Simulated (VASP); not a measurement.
Here is a VASP 6.6.1 calculation.

POSCAR

```
Ta3Sb
1.0
    5.0499614702      0.0000000000      0.0000000000
    0.0000000000      5.0499614702      0.0000000000
    0.0000000000      0.0000000000      5.0499614702
Ta Sb
6 2
Direct
    0.2500000000      0.0000000000      0.5000000000
    0.5000000000      0.7500000000      0.0000000000
    0.7500000000      0.0000000000      0.5000000000
    0.5000000000      0.2500000000      0.0000000000
    0.0000000000      0.5000000000      0.7500000000
    0.0000000000      0.5000000000      0.2500000000
    0.0000000000      0.0000000000      0.0000000000
    0.5000000000      0.5000000000      0.5000000000
```

File INCAR.step1:

```
SYSTEM = Ta3Sb
PREC     = Accurate       ! precision mode
ENCUT    = 520            ! plane-wave cutoff, eV
ISMEAR   = 0              ! smearing method
SIGMA    = 0.1            ! smearing width, eV
LREAL    = .False.        ! projectors in reciprocal space
LASPH    = .True.         ! aspherical terms in the spheres
NELM     = 100            ! most SCF steps
NBANDS   = 48             ! bands
GGA      = PE             ! functional
ALGO     = Normal         ! electronic algorithm
EDIFF    = 1E-4           ! SCF threshold, eV
LWAVE    = .True.         ! write WAVECAR
LCHARG   = .False.        ! write CHGCAR
```

The input INCAR.step2:

```
SYSTEM = Ta3Sb
PREC     = Accurate       ! precision mode
ENCUT    = 520            ! plane-wave cutoff, eV
EDIFF    = 1E-7           ! SCF threshold, eV
ISMEAR   = 0              ! smearing method
SIGMA    = 0.1            ! smearing width, eV
LREAL    = .False.        ! projectors in reciprocal space
LASPH    = .True.         ! aspherical terms in the spheres
NELM     = 100            ! most SCF steps
ALGO     = Normal         ! electronic algorithm
ISIF     = 2              ! what is computed and relaxed
LWAVE    = .False.        ! write WAVECAR
LCHARG   = .False.        ! write CHGCAR
METAGGA  = R2SCAN         ! meta-GGA
LMIXTAU  = .True.       
NBANDS   = 48             ! bands
ISTART   = 1
```

File KPOINTS:

```
Automatic mesh
0
Gamma
  8 8 8
  0 0 0
```

Potentials or basis: VASP PAW PBE potentials, release 64 (Ta_pv, Sb).

Run with:

```sh
$ cat potpaw_PBE.64/Ta_pv/POTCAR potpaw_PBE.64/Sb/POTCAR > POTCAR
$ cp INCAR.step1 INCAR
$ mpirun -np 1 vasp_std > vasp.out
$ cp INCAR.step2 INCAR
$ mpirun -np 1 vasp_std > vasp.out
```

(1) Estimate the pressure.

(2) Predict the band gap on the k mesh.

Results:

(1) 34.5 GPa.

(2) zero (bands 38 and 39 overlap by 0.63 eV).

Caveat: the cell stands under pressure; the PAW data sets were made with another functional, which shifts forces and pressure a little; spin-orbit coupling is left out, which moves the levels of the heavy elements.

Time and hardware: the r2SCAN single point behind this (8 atoms in its input) took 5.9 min on one MPI rank of Intel Xeon 6975P-C (Granite Rapids). The host was shared with other jobs, which can slow a run.
